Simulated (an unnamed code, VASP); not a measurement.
**One calculation of Al2Pt, two programs**

```
Al Pt
1.0
     0.00000    2.00913    5.69237
     2.01200    0.00000    5.69237
     2.01200    2.00913    0.00000
Al Pt
2 1
Direct
  0.34189 0.34189 0.65811
  0.65811 0.65811 0.34189
  0.00000 0.00000 0.00000
```

Change from the starting cell: species swapped into the Nb2Tc type (Fmmm, No. 69).

Alike in both runs: functional PBE; k mesh 8 × 8 × 8; occupations gaussian, width 0.2 eV; no spin polarisation.

The unnamed code relaxed the structure, and its values are those at the end. VASP's run is a single point on that final structure, the one shown.

|  | VASP | unnamed code |
| --- | --- | --- |
| version | VASP 6.6.1 | unnamed code |
| potentials or method | VASP PAW PBE potentials, release 64 (Al, Pt) | scalar-relativistic, plane waves, PAW |
| plane-wave cutoff (eV) | 500 | 420 |
| valence electrons in the cell | 16 | 24 |

|  | VASP | unnamed code | unnamed code less VASP |
| --- | --- | --- | --- |
| gap on the k mesh at the Fermi level (eV) | none | none | - |
| pressure (GPa) | 0.0 | 0.1 | +0.15 |
| rms of the force components (eV/Å) | 0.000 | 0.004 | +0.0032 |

A gap of «none» marks a metal or a gap that the smearing closes. The functional is the same, so the differences come from potentials, cutoffs and numerics. VASP's potentials hold 16 valence electrons a cell and the unnamed code's 24, so a difference there can come from the potentials and not from the codes.

Neither program's run includes spin-orbit coupling.

Cost of the runs:

- unnamed code: 20 s of wall time on 1 thread of an AMD EPYC 9R45 (Zen 5), started by `dft run input.yaml --threads 1 --pin off --max-ram 2560MiB --backend cpu --events-out ev --progress --plain --runs-dir out`.

Each time is that of a single run on a host shared with other jobs, which can slow it. The unnamed code's time covers its whole relaxation, of 13 steps. The unnamed code was a development build. These times show the scale of the cost.
